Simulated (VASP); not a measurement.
**Hf7SiO15 (a cell with a defect): single point with LDA**

System: Hf7SiO15 (a cell with a defect).

```
CELL_PARAMETERS angstrom
-0.89291 5.21249 5.27760
4.26871 0.00000 5.27256
5.16162 5.21249 -0.00503
ATOMIC_POSITIONS crystal
Hf 0.43284 0.27671 0.02227
Hf 0.94491 0.76432 0.51299
Hf 0.00864 0.78505 0.94422
Hf 0.50849 0.29327 0.43592
Hf 0.06595 0.21373 0.49142
Hf 0.54056 0.74349 0.00038
Hf 0.97756 0.22997 0.05224
Si 0.55974 0.64695 0.53907
O 0.11190 0.85371 0.61625
O 0.63804 0.35029 0.11445
O 0.08392 0.42318 0.12971
O 0.81601 0.52496 0.52699
O 0.33972 0.65453 0.94905
O 0.84894 0.15537 0.40633
O 0.38248 0.13407 0.34880
O 0.86650 0.60224 0.85516
O 0.29829 0.04906 0.03554
O 0.04422 0.13281 0.80010
O 0.54414 0.63504 0.31338
O 0.19732 0.48483 0.47283
O 0.68948 0.98176 0.95583
O 0.48000 0.40864 0.68657
O 0.94726 0.89040 0.19813
```

```yaml
Program: VASP 6.6.1
Task: single point
Functional: LDA
Potentials_or_basis: VASP PAW LDA potentials, release 64 (Hf_pv, Si, O)
Cutoff: 520 eV
k_mesh: 1 × 1 × 1, shifted
Occupations: fermi-dirac, width 0.01 eV
Spin: no spin polarisation
Dipole_correction: no
Further_INCAR_settings: ALGO = Normal; EDIFF = 1e-06; NBANDS = 99
```

```yaml
Pressure: -13.6 GPa
Largest_force: 0.780 eV/Å
Band_gap_on_the_k_mesh: 1.45 eV
```

Forces on the atoms (eV/Å):
```
Hf   0.029  0.033 -0.004
Hf  -0.416  0.263  0.218
Hf   0.092 -0.023  0.179
Hf  -0.011 -0.630  0.459
Hf   0.057  0.157  0.037
Hf   0.150  0.489 -0.204
Hf  -0.016  0.010 -0.202
Si  -0.296  0.160 -0.173
O    0.428 -0.221 -0.177
O    0.198  0.018  0.000
O   -0.242 -0.007  0.082
O   -0.143  0.203  0.129
O   -0.002  0.163 -0.156
O   -0.183  0.004  0.033
O    0.394 -0.358  0.137
O    0.144 -0.034  0.027
O    0.035  0.067  0.166
O    0.034 -0.103 -0.179
O   -0.218 -0.261 -0.155
O    0.039 -0.022 -0.045
O    0.090 -0.020 -0.185
O   -0.093  0.010 -0.096
O   -0.071  0.102  0.110
```

Stress tensor (GPa, compression positive):
```
-12.68  -2.58  -3.05
 -2.58 -12.54  -2.44
 -3.05  -2.44 -15.68
```

Levels at points of the mesh, in eV from the valence-band top:
```tsv
k point	band 78	band 79	band 80	band 81	band 82	band 83	band 84	band 85	band 86	band 87
(0.25, 0.25, 0.25)	-2.35	-2.20	-2.06	-1.87	0.00	1.45	2.48	2.69	2.80	3.20
```

It took 71 s on 1 thread of Intel(R) Xeon(R) Processor (Emerald Rapids), with other jobs on the host, peak memory 0.33 GiB.

Caveat: the k points lie up to 0.55 Å⁻¹ apart; spin-orbit coupling is left out, which moves the levels of the heavy elements.
